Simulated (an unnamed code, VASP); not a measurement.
## Mg3SnN2 in VASP and in the unnamed code

```
Mg Sn N
1.0
    -3.07256    3.07256    3.87620
     3.07256   -3.07256    3.87620
     3.07256    3.07256   -3.87620
Mg Sn N
3 1 2
Cartesian
  0.0000 3.0726 0.0000
  3.0726 0.0000 0.0000
  0.0000 0.0000 3.8762
  0.0000 0.0000 0.0000
  0.0000 0.0000 5.7893
  0.0000 0.0000 1.9631
```

Alike in both runs: functional PBE; k mesh 4 × 4 × 4; occupations gaussian, width 0.1 eV; no spin polarisation.

The unnamed code relaxed the structure, and its values are those at the end. VASP's run is a single point on that final structure, the one shown.

```csv
,VASP,unnamed code
version,VASP 6.6.1,unnamed code
potentials or method,"VASP PAW PBE potentials, release 64 (Mg, Sn_d, N)","scalar-relativistic, plane waves, PAW"
plane-wave cutoff (eV),520,420
valence electrons in the cell,30,54
```

```tsv
	VASP	unnamed code	unnamed code less VASP
gap on the k mesh at the Fermi level (eV)	none	none	-
pressure (GPa)	0.1	0.2	+0.06
rms of the force components (eV/Å)	0.006	0.003	-0.0036
```

A gap of «none» marks a metal or a gap that the smearing closes. VASP's potentials hold 30 valence electrons a cell and the unnamed code's 54, so a difference there can come from the potentials and not from the codes.

The k mesh is coarse, so the values compare programs but aren't converged.

Time and hardware:

|  | VASP | unnamed code |
| --- | --- | --- |
| wall time | not given | 30 s |
| run on | 1 core | 1 thread |
| processor | Intel Xeon Platinum 8259CL (Skylake/Cascade Lake) | Intel Xeon Platinum 8259CL (Skylake/Cascade Lake) |
| launch command | `mpirun -np 1 vasp_std > vasp.out` | `dft run input.yaml --threads 1 --pin off --max-ram 2560MiB --backend cpu --events-out ev --progress --plain --runs-dir out` |

Each run was timed once on a shared host, so it is rough. The unnamed code's time covers its whole relaxation, of 9 steps. The unnamed code was a development build. These times show the scale of the cost.
